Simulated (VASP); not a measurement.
# NbC (Fm-3m) in VASP: notebook

Runs on NbC. Level: PBEsol. Tasks: vibrations by perturbation theory.

Everything below comes from runs of VASP 6.6.1. Logs are shortened: lines on timing, memory, paths and dates and some standing lists are left out, and cuts for length are marked.

### 1 The cell of the first run

The structure is cubic, space group Fm-3m (No. 225). The conventional cell has a = 4.439 Å, b = 4.439 Å, c = 4.439 Å, α = 90.00°, β = 90.00°, γ = 90.00°. Nb (site symmetry m-3m) has 6 C at 2.22 Å within 2.9 Å. C (site symmetry m-3m) has 6 Nb at 2.22 Å within 2.9 Å.

### 2 Vibrations by perturbation theory, PBEsol

INCAR

```
  ALGO = Normal
  EDIFF = 1E-8
  ENCUT = 600
  GGA = PS
  GGA_COMPAT = False
  IBRION = 8
  ISIF = 2
  ISMEAR = 1
  LASPH = True
  LCHARG = False
  LREAL = False
  LWAVE = False
  NBANDS = 16
  NELM = 120
  NSW = 1
  PREC = Accurate
  SIGMA = 0.05
```

KPOINTS

```
k-points
0
Gamma
  9 9 9
```

POSCAR

```
NbC
1.0
    0.0000000000      2.2195525683      2.2195525683
    2.2195525683      0.0000000000      2.2195525683
    2.2195525683      2.2195525683      0.0000000000
Nb C
1 1
Direct
    0.0000000000      0.0000000000      0.0000000000
    0.5000000000      0.5000000000      0.5000000000
```

Potentials or basis: VASP PAW PBE potentials, release 64 (Nb_sv, C).

Started as:

```sh
cat potpaw_PBE.64/Nb_sv/POTCAR potpaw_PBE.64/C/POTCAR > POTCAR
mpirun -np 1 vasp_std > vasp.out
```

OUTCAR:

```text
EDIFF = 1E-8
   ENCUT = 600
   GGA = PS
   IBRION = 8
   ISIF = 2
   ISMEAR = 1
   LASPH = True
   LREAL = False
   NELM = 120
   NSW = 1
   PREC = Accurate

 ion  position               nearest neighbor table
   1  0.000  0.000  0.000-   2 2.22   2 2.22   2 2.22   2 2.22   2 2.22   2 2.22
   2  0.500  0.500  0.500-   1 2.22   1 2.22   1 2.22   1 2.22   1 2.22   1 2.22

  LATTYP: Found a face centered cubic cell.
 ALAT       =     4.4391051366

  Lattice vectors:

 A1 = (   0.0000000000,   2.2195525683,   2.2195525683)
 A2 = (   2.2195525683,   0.0000000000,   2.2195525683)
 A3 = (   2.2195525683,   2.2195525683,   0.0000000000)

Analysis of symmetry for initial positions (statically):
=====================================================================
 Subroutine PRICEL returns:
 Original cell was already a primitive cell.

 Routine SETGRP: Setting up the symmetry group for a
 face centered cubic supercell.

 Subroutine GETGRP returns: Found 48 space group operations
 (whereof 48 operations were pure point group operations)
 out of a pool of 48 trial point group operations.

The static configuration has the point symmetry O_h .

Analysis of symmetry for dynamics (positions and initial velocities):
=====================================================================
 Subroutine PRICEL returns:
 Original cell was already a primitive cell.

 Routine SETGRP: Setting up the symmetry group for a
 face centered cubic supercell.

 Subroutine GETGRP returns: Found 48 space group operations
 (whereof 48 operations were pure point group operations)
 out of a pool of 48 trial point group operations.

The dynamic configuration has the point symmetry O_h .

 Subroutine INISYM returns: Found 48 space group operations
 (whereof 48 operations are pure point group operations),
 and found     1 'primitive' translations

----------------------------------------------------------------------------------------

[... 617 lines left out ...]

 VOLUME and BASIS-vectors are now :
 -----------------------------------------------------------------------------
  energy-cutoff  :      600.00
  volume of cell :       21.87
      direct lattice vectors                 reciprocal lattice vectors
     0.000000000  2.219552568  2.219552568    -0.225270628  0.225270628  0.225270628
     2.219552568  0.000000000  2.219552568     0.225270628 -0.225270628  0.225270628
     2.219552568  2.219552568  0.000000000     0.225270628  0.225270628 -0.225270628

 POSITION                                       TOTAL-FORCE (eV/Angst)
 -----------------------------------------------------------------------------------
      0.00000      0.00000      0.00000         0.000000      0.000000      0.000000
      2.21955      2.21955      2.21955        -0.000000     -0.000000     -0.000000
 -----------------------------------------------------------------------------------
    total drift:                               -0.000000      0.000000      0.000000

  FREE ENERGIE OF THE ION-ELECTRON SYSTEM (eV)
  ---------------------------------------------------
  free  energy   TOTEN  =       -21.8430140775 eV

  energy  without entropy=      -21.8419002980  energy(sigma->0) =      -21.84264282

[... ionic steps 2 to 3 ...]

--------------------------------------- Ionic step        4  -------------------------------------------

------------------------ aborting loop because EDIFF is reached ----------------------------------------

[... ionic steps 5 to 6 ...]

--------------------------------------- Ionic step        7  -------------------------------------------

 Free energy of the ion-electron system (eV)
  ---------------------------------------------------
  ---------------------------------------------------
  free energy    TOTEN  =        -0.11936900 eV

  energy without entropy =       -0.11936900

------------------------ aborting loop because EDIFF is reached ----------------------------------------

 INTERNAL STRAIN TENSOR  FOR ION    2  DIRECTION 1   (eV/Angst):
 -----------------------------------------------------------------------------
    -0.00384 -0.00000  0.00000
    -0.00000  0.00284  0.00000
    -0.00000  0.00000  0.00284

 INTERNAL STRAIN TENSOR FOR ION    2 for displacements in x,y,z  (eV/Angst):
          X           Y           Z          XY          YZ          ZX
  --------------------------------------------------------------------------------
  x     0.00000     0.00000     0.00000     0.00000     0.00000     0.00000
  y     0.00000     0.00000     0.00000     0.00000     0.00000     0.00000
  z     0.00000     0.00000     0.00000     0.00000     0.00000     0.00000

 SECOND DERIVATIVES (NOT SYMMETRIZED)
 ------------------------------------
               1X          1Y          1Z          2X          2Y          2Z
  1X   -11.498020    0.000000    0.000000   11.498020    0.000000    0.000000
  1Y     0.000000  -11.498020    0.000000    0.000000   11.498020    0.000000
  1Z     0.000000    0.000000  -11.498020    0.000000    0.000000   11.498020
  2X    11.492940    0.000000    0.000000  -11.492940    0.000000    0.000000
  2Y     0.000000   11.492940    0.000000    0.000000  -11.492940    0.000000
  2Z     0.000000    0.000000   11.492940    0.000000    0.000000  -11.492940

 Eigenvectors and eigenvalues of the dynamical matrix
 ----------------------------------------------------

   1 f  =   16.251284 THz   102.109830 2PiTHz  542.084488 cm-1    67.209880 meV
             X         Y         Z           dx          dy          dz
      0.000000  0.000000  0.000000     0.338410   -0.000000    0.000000
      2.219553  2.219553  2.219553    -0.940999    0.000000    0.000000
[... 21 lines left out ...]
   6 f/i=    0.001143 THz     0.007184 2PiTHz    0.038141 cm-1     0.004729 meV
             X         Y         Z           dx          dy          dz
      0.000000  0.000000  0.000000    -0.805831    0.482807   -0.054880
      2.219553  2.219553  2.219553    -0.289800    0.173631   -0.019736

--------------------------------------------------------------------------------------------------------

 ELASTIC MODULI CONTR FROM IONIC RELAXATION (kBar)
 Direction    XX          YY          ZZ          XY          YZ          ZX
 --------------------------------------------------------------------------------
 XX           0.0000      0.0000      0.0000      0.0000      0.0000      0.0000
 YY           0.0000      0.0000      0.0000      0.0000      0.0000      0.0000
 ZZ           0.0000      0.0000      0.0000      0.0000      0.0000      0.0000
 XY           0.0000      0.0000      0.0000      0.0000      0.0000      0.0000
 YZ           0.0000      0.0000      0.0000      0.0000      0.0000      0.0000
 ZX           0.0000      0.0000      0.0000      0.0000      0.0000      0.0000
 --------------------------------------------------------------------------------
```

Wall time 6 min (1 thread of Intel Xeon 8259CL, shared host); peak memory 0.23 GiB.

What came out:

```
Highest phonon frequency at Γ : 542 cm⁻¹
```

Phonon frequencies in cm⁻¹ (negative: imaginary):
| q point | frequencies |
| --- | --- |
| (0.000, 0.000, 0.000) | 0 0 0 542 542 542 |

Caveat: the cell stands under pressure or tension, which shifts response properties; the PAW data sets were made with another functional, which shifts forces and pressure a little.

### 3 Vibrations by perturbation theory, PBEsol

This run uses another cell than the first one, of 11.16 Å³/atom.

INCAR

```
SYSTEM = NbC
PREC = Accurate ; ENCUT = 600
EDIFF = 1E-8 ; ISMEAR = 1
SIGMA = 0.05 ; LREAL = .False.
LASPH = .True. ; NELM = 120
ALGO = Normal ; ISIF = 2
LWAVE = .False. ; LCHARG = .False.
GGA = PS ; NBANDS = 16
IBRION = 8 ; NSW = 1
GGA_COMPAT = .False.
```

KPOINTS

```
regular mesh
0
Gamma
  9 9 9
  0 0 0
```

POSCAR

```
NbC
1.0
    0.0000000000      2.2345500000      2.2345500000
    2.2345500000      0.0000000000      2.2345500000
    2.2345500000      2.2345500000      0.0000000000
Nb C
1 1
Direct
    0.0000000000      0.0000000000      0.0000000000
    0.5000000000      0.5000000000      0.5000000000
```

Potentials or basis: VASP PAW PBE potentials, release 64 (Nb_sv, C).

Started as:

```sh
cat potpaw_PBE.64/Nb_sv/POTCAR potpaw_PBE.64/C/POTCAR > POTCAR
mpirun -np 1 vasp_std > vasp.out
```

OUTCAR:

```text
SYSTEM = NbC
   PREC = Accurate
   ENCUT = 600
   EDIFF = 1E-8
   ISMEAR = 1
   LREAL = .False.
   LASPH = .True.
   NELM = 120
   ISIF = 2
   GGA = PS
   IBRION = 8
   NSW = 1

 ion  position               nearest neighbor table
   1  0.000  0.000  0.000-   2 2.23   2 2.23   2 2.23   2 2.23   2 2.23   2 2.23
   2  0.500  0.500  0.500-   1 2.23   1 2.23   1 2.23   1 2.23   1 2.23   1 2.23

  LATTYP: Found a face centered cubic cell.
 ALAT       =     4.4691000000

  Lattice vectors:

 A1 = (   0.0000000000,   2.2345500000,   2.2345500000)
 A2 = (   2.2345500000,   0.0000000000,   2.2345500000)
 A3 = (   2.2345500000,   2.2345500000,   0.0000000000)

Analysis of symmetry for initial positions (statically):
=====================================================================
 Subroutine PRICEL returns:
 Original cell was already a primitive cell.

 Routine SETGRP: Setting up the symmetry group for a
 face centered cubic supercell.

 Subroutine GETGRP returns: Found 48 space group operations
 (whereof 48 operations were pure point group operations)
 out of a pool of 48 trial point group operations.

The static configuration has the point symmetry O_h .

Analysis of symmetry for dynamics (positions and initial velocities):
=====================================================================
 Subroutine PRICEL returns:
 Original cell was already a primitive cell.

 Routine SETGRP: Setting up the symmetry group for a
 face centered cubic supercell.

 Subroutine GETGRP returns: Found 48 space group operations
 (whereof 48 operations were pure point group operations)
[... 642 lines left out ...]
    total drift:                               -0.000000      0.000000      0.000000

  FREE ENERGIE OF THE ION-ELECTRON SYSTEM (eV)
  ---------------------------------------------------
  free  energy   TOTEN  =       -21.8397836661 eV

  energy  without entropy=      -21.8385483500  energy(sigma->0) =      -21.83937189

[... ionic steps 2 to 3 ...]

--------------------------------------- Ionic step        4  -------------------------------------------

------------------------ aborting loop because EDIFF is reached ----------------------------------------

[... ionic steps 5 to 6 ...]

--------------------------------------- Ionic step        7  -------------------------------------------

 Free energy of the ion-electron system (eV)
  ---------------------------------------------------
  ---------------------------------------------------
  free energy    TOTEN  =        -0.11891629 eV

  energy without entropy =       -0.11891629

------------------------ aborting loop because EDIFF is reached ----------------------------------------

 INTERNAL STRAIN TENSOR  FOR ION    2  DIRECTION 1   (eV/Angst):
 -----------------------------------------------------------------------------
    -0.00419  0.00000 -0.00000
    -0.00000  0.00297  0.00000
     0.00000  0.00000  0.00297

 INTERNAL STRAIN TENSOR FOR ION    2 for displacements in x,y,z  (eV/Angst):
          X           Y           Z          XY          YZ          ZX
  --------------------------------------------------------------------------------
  x     0.00000     0.00000     0.00000     0.00000     0.00000     0.00000
  y     0.00000     0.00000     0.00000     0.00000     0.00000     0.00000
  z     0.00000     0.00000     0.00000     0.00000     0.00000     0.00000

 SECOND DERIVATIVES (NOT SYMMETRIZED)
 ------------------------------------
               1X          1Y          1Z          2X          2Y          2Z
  1X   -10.621628    0.000000    0.000000   10.621628    0.000000    0.000000
  1Y     0.000000  -10.621628    0.000000    0.000000   10.621628    0.000000
  1Z     0.000000    0.000000  -10.621628    0.000000    0.000000   10.621628
  2X    10.578992    0.000000    0.000000  -10.578992    0.000000    0.000000
  2Y     0.000000   10.578992    0.000000    0.000000  -10.578992    0.000000
  2Z     0.000000    0.000000   10.578992    0.000000    0.000000  -10.578992

 Eigenvectors and eigenvalues of the dynamical matrix
 ----------------------------------------------------

   1 f  =   15.594933 THz    97.985853 2PiTHz  520.190968 cm-1    64.495431 meV
             X         Y         Z           dx          dy          dz
      0.000000  0.000000  0.000000     0.000000    0.338947    0.000000
      2.234550  2.234550  2.234550     0.000000   -0.940805    0.000000
[... 21 lines left out ...]
   6 f/i=    0.010001 THz     0.062838 2PiTHz    0.333599 cm-1     0.041361 meV
             X         Y         Z           dx          dy          dz
      0.000000  0.000000  0.000000     0.000000   -0.940805    0.000000
      2.234550  2.234550  2.234550     0.000000   -0.338947    0.000000

--------------------------------------------------------------------------------------------------------

 ELASTIC MODULI CONTR FROM IONIC RELAXATION (kBar)
 Direction    XX          YY          ZZ          XY          YZ          ZX
 --------------------------------------------------------------------------------
 XX           0.0000      0.0000      0.0000      0.0000      0.0000      0.0000
 YY           0.0000      0.0000      0.0000      0.0000      0.0000      0.0000
 ZZ           0.0000      0.0000      0.0000      0.0000      0.0000      0.0000
 XY           0.0000      0.0000      0.0000      0.0000      0.0000      0.0000
 YZ           0.0000      0.0000      0.0000      0.0000      0.0000      0.0000
 ZX           0.0000      0.0000      0.0000      0.0000      0.0000      0.0000
 --------------------------------------------------------------------------------
```

OSZICAR:

```text
N       E                     dE             d eps       ncg     rms          rms(c)
DAV:   1     0.146212131950E+03    0.14621E+03   -0.94523E+03  1120   0.118E+03
DAV:   2    -0.186078353542E+02   -0.16482E+03   -0.15511E+03  1296   0.391E+02
[... 46 lines left out ...]
RMM:   8    -0.118916939925E+00    0.50476E-06   -0.13636E-07  5516   0.151E-03    0.137E-04
RMM:   9    -0.118916249322E+00    0.69060E-06   -0.37278E-08  5538   0.650E-04    0.339E-05
RMM:  10    -0.118916321875E+00   -0.72553E-07   -0.14583E-08  5344   0.297E-04    0.658E-06
RMM:  11    -0.118916310312E+00    0.11563E-07   -0.12233E-08  5443   0.165E-04    0.490E-06
RMM:  12    -0.118916284160E+00    0.26151E-07   -0.10904E-08  5521   0.104E-04    0.591E-07
RMM:  13    -0.118916286763E+00   -0.26027E-08   -0.10772E-08  5518   0.803E-05    0.410E-07
 Linear response finished
```

Run time: 5.1 min. Hardware: 1 thread of Intel Xeon 8259CL, shared host; peak memory 0.24 GiB.

Results:

| Quantity | Value |
| --- | --- |
| Highest phonon frequency at Γ | 520 cm⁻¹ |

Phonon frequencies in cm⁻¹ (negative: imaginary):
```csv
q point,frequencies
"(0.000, 0.000, 0.000)",0 0 0 520 520 520
```

Caveat: the cell stands under pressure or tension, which shifts response properties; the PAW data sets were made with another functional, which shifts forces and pressure a little.

(Continued in part 2 of 2.)
